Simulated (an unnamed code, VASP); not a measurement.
**Na3Cl in VASP and in the unnamed code**

```
CELL_PARAMETERS angstrom
3.56005 0.00000 0.05735
0.00000 3.65694 0.00000
0.15606 0.00000 9.24998
ATOMIC_POSITIONS crystal
Na 0.00978 0.00000 0.50708
Na 0.46660 0.50000 0.81422
Na 0.50193 0.50000 0.18014
Cl 0.02170 0.00000 0.99856
```

Alike in both runs: task single point; functional PBEsol; k mesh 10 × 10 × 4; occupations gaussian, width 0.1 eV; no spin polarisation.

|  | VASP | unnamed code |
| --- | --- | --- |
| version | VASP 6.6.1 | unnamed code |
| potentials or method | VASP PAW PBE potentials, release 64 (Na_pv, Cl) | scalar-relativistic, plane waves, PAW |
| plane-wave cutoff (eV) | 520 | 420 |
| valence electrons in the cell | 28 | 34 |

```tsv
	VASP	unnamed code	unnamed code less VASP
gap on the k mesh at the Fermi level (eV)	none	none	-
pressure (GPa)	-0.6	-0.6	+0.02
traceless stress, the component that is largest in VASP (GPa)	-0.70	-0.70	-0.003
rms of the force components (eV/Å)	0.049	0.050	+0.0008
```

VASP's potentials were made for PBE, not for PBEsol. Atom by atom the forces differ by 0.001 eV/Å (rms over components). A gap of «none» marks a metal or a gap that the smearing closes. VASP's potentials hold 28 valence electrons a cell and the unnamed code's 34, so a difference there can come from the potentials and not from the codes.

Run times:

- unnamed code: 60 s of wall time on 1 thread (processor not recorded), started by `dft run input.yaml --threads 1 --pin off --max-ram 1331MiB --backend cpu --events-out ev --progress --plain --runs-dir out`.

Each run was timed once on a shared host, so it is rough. A time includes anything else that the run computed. The unnamed code was a development build.
